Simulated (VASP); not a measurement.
The system is C.

```
C
1.0
    -1.18407    1.18407    1.18407
     1.18407   -1.18407    1.18407
     1.18407    1.18407   -1.18407
C
1
Direct
  0.00000 0.00000 0.00000
```

Base run:

* Program: VASP 6.6.1
* Functional: PBE
* Potentials or basis: VASP PAW PBE potentials, release 64 (C)
* Cutoff: 600 eV
* k mesh: 16 × 16 × 16
* Occupations: tetrahedron
* Spin: no spin polarisation

Its results: band gap on the k mesh zero (band 2 reaches 17.71 eV, above the bottom of band 3 at 3.67 eV); pressure 2.0 GPa.

Problem. The run is repeated on the same cell with these changes: occupations from tetrahedron to gaussian, width 0.05 eV. What comes out?

Solution. Band gap on the k mesh zero (band 2 reaches 17.71 eV, above the bottom of band 3 at 3.66 eV); pressure -0.2 GPa.

Caveats: tetrahedron occupations give inexact forces and stress in metals (some runs).

Of two timed runs behind this (PBE single point), the shorter took 4.7 s of wall time and the longer 6.8 s, on one MPI rank of AMD EPYC 7R43 (Zen 3). Launch command: `mpirun -np 1 vasp_std > vasp.out`. The hosts were shared, so the times are rough.
